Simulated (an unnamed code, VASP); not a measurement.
## Two plane-wave programs on Ti3Se4

```
Ti Se
1.0
     9.90116    0.00000    0.00000
    -4.95058    8.57465    0.00000
     0.00000    0.00000    3.57632
Ti Se
6 8
Cartesian
  1.8801 5.5067 2.6822
  6.0723 4.3816 0.8941
  5.7090 1.1251 0.8941
  -0.7585 7.4495 2.6822
  -1.1217 4.1930 2.6822
  3.0704 3.0679 0.8941
  1.7079 8.1562 2.6822
  3.6917 5.5572 0.8941
  7.9174 2.5990 0.8941
  -2.9668 5.9757 2.6822
  1.2589 3.0174 2.6822
  3.2426 0.4185 0.8941
  0.0000 5.7164 0.8941
  4.9506 2.8582 2.6822
```

Alike in both runs: task electric field gradients; functional r2SCAN; k mesh 4 × 4 × 9; occupations fermi-dirac, width 0.05 eV; no spin polarisation.

|  | VASP | unnamed code |
| --- | --- | --- |
| version | VASP 6.6.1 | unnamed code |
| potentials or method | VASP PAW PBE potentials, release 64 (Ti_sv, Se) | plane-wave PAW, scalar-relativistic |
| plane-wave cutoff (eV) | 520 | 500 |
| valence electrons in the cell | 120 | 200 |

|  | VASP | unnamed code | unnamed code less VASP |
| --- | --- | --- | --- |
| pressure (GPa) | 0.1 | -0.2 | -0.23 |
| traceless stress, the component that is largest in VASP (GPa) | 0.07 | 0.10 | +0.027 |
| rms of the force components (eV/Å) | 0.007 | 0.014 | +0.0070 |
| size of Vzz on the site where it differs most (V/Å²) | 51.3 | 56.3 | +4.92 |

VASP's potentials were made for PBE, not for r2SCAN. Atom by atom the forces differ by 0.012 eV/Å (rms over components). VASP's potentials hold 120 valence electrons a cell and the unnamed code's 200, so a difference there can come from the potentials and not from the codes.

Cost of the runs:

- unnamed code: 74 s of wall time on 1 thread of an Intel Xeon 6975P-C (Granite Rapids), started by `dft run input.yaml --threads 1 --pin off --max-ram 2560MiB --backend cpu --events-out ev --progress --plain --runs-dir out`.

Each time is that of a single run on a host shared with other jobs, which can slow it. A time includes anything else that the run computed. The unnamed code was a development build.
